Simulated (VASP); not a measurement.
In16P15 (a cell with a defect), 31 atoms in the cell. The cell holds a defect, 31 atoms: a = 10.233 Å, b = 10.233 Å, c = 10.233 Å, α = 109.47°, β = 109.47°, γ = 109.47°. 

```yaml
Program: VASP 6.6.1
Task: single point
Functional: PBE
Potentials_or_basis: VASP PAW PBE potentials, release 64 (In_d, P)
Cutoff: 400 eV
k_mesh: 1 × 1 × 1
Occupations: fermi-dirac, width 0.01 eV
Spin: collinear spin
Fixed_moment: 1 μB
Dipole_correction: no
Charge: 2
Further_INCAR_settings: LREAL = Auto; ALGO = Normal; EDIFF = 1e-06; NBANDS = 166; NELECT = 281.0
```

Potentials or basis: VASP PAW PBE potentials, release 64 (In_d, P).

Run with:

```console
$ cat potpaw_PBE.64/In_d/POTCAR potpaw_PBE.64/P/POTCAR > POTCAR
$ mpirun -np 1 vasp_gam > vasp.out
```

Hardware: 1 thread of Oxide Virtual Turin-like Processor (shared host).

Question: How long does it take, and how much memory?

Answer: It took 9.6 min on 1 thread of Oxide Virtual Turin-like Processor, on a shared host, peak memory 0.88 GiB. Counts: scf iterations 18, k points 1.
